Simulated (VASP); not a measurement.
# Al16Si: single point with PBE

System: Al16Si, a slab with vacuum.

```
CELL_PARAMETERS angstrom
8.10000 0.00000 0.00000
0.00000 5.72757 0.00000
0.00000 0.00000 17.29567
ATOMIC_POSITIONS crystal
Al 0.25000 0.25000 0.05782
Al 0.75000 0.25000 0.05782
Al 0.25000 0.75000 0.05782
Al 0.75000 0.75000 0.05782
Al 0.00132 0.00439 0.13491
Al 0.49864 0.00437 0.13490
Al 0.99558 0.50046 0.13551
Al 0.50441 0.50037 0.13538
Al 0.25011 0.26591 0.21872
Al 0.74990 0.24820 0.22702
Al 0.24984 0.74987 0.22212
Al 0.74968 0.74421 0.22049
Al 0.02175 0.01915 0.29852
Al 0.47860 0.01758 0.29854
Al 0.99955 0.50987 0.30400
Al 0.49966 0.50863 0.30381
Si 0.75049 0.90692 0.35868
```

```json
{"Program": "VASP 6.6.1", "Task": "single point", "Functional": "PBE", "Potentials or basis": "VASP PAW PBE potentials, release 64 (Al, Si)", "Cutoff": "520 eV", "k mesh": "3 × 4 × 1", "Occupations": "gaussian, width 0.1 eV", "Spin": "no spin polarisation", "Dipole correction": "no", "Further INCAR settings": "LREAL = Auto; ALGO = Normal; EDIFF = 1e-07; NBANDS = 40"}
```

```yaml
Largest_force: 0.379 eV/Å
Band_gap_on_the_k_mesh: zero (bands 26 and 27 overlap by 0.73 eV)
```

Forces on the atoms (eV/Å):
```
Al  -0.001 -0.056 -0.199
Al   0.001  0.158  0.110
Al  -0.001  0.093  0.023
Al   0.002 -0.101  0.015
Al  -0.004  0.020 -0.005
Al   0.004  0.018 -0.004
Al   0.017  0.005 -0.006
Al  -0.018  0.005 -0.006
Al  -0.001  0.042  0.035
Al   0.001 -0.036  0.004
Al  -0.001  0.034  0.069
Al   0.003 -0.040 -0.075
Al  -0.064  0.081  0.017
Al   0.060  0.086  0.017
Al  -0.059  0.035  0.013
Al   0.060  0.035  0.014
Si   0.000 -0.379 -0.022
```

Levels at points of the mesh, in eV from the Fermi level:
```tsv
k point	band 22	band 23	band 24	band 25	band 26	band 27	band 28	band 29	band 30	band 31
(0.00, 0.00, 0.00)	-1.53	-1.16	-1.12	-0.56	-0.50	-0.27	-0.15	0.69	0.78	1.17
(0.00, 0.50, 0.00)	-0.95	-0.68	-0.20	0.17	0.46	0.50	0.51	0.90	1.09	1.16
```

Wall time 15 min on 1 thread of Intel(R) Xeon(R) Platinum 8175M CPU @ 2.50GHz (Skylake/Cascade Lake) (shared host), peak memory 0.8 GiB.

Caveat: there is no dipole correction, which matters where the two faces differ.
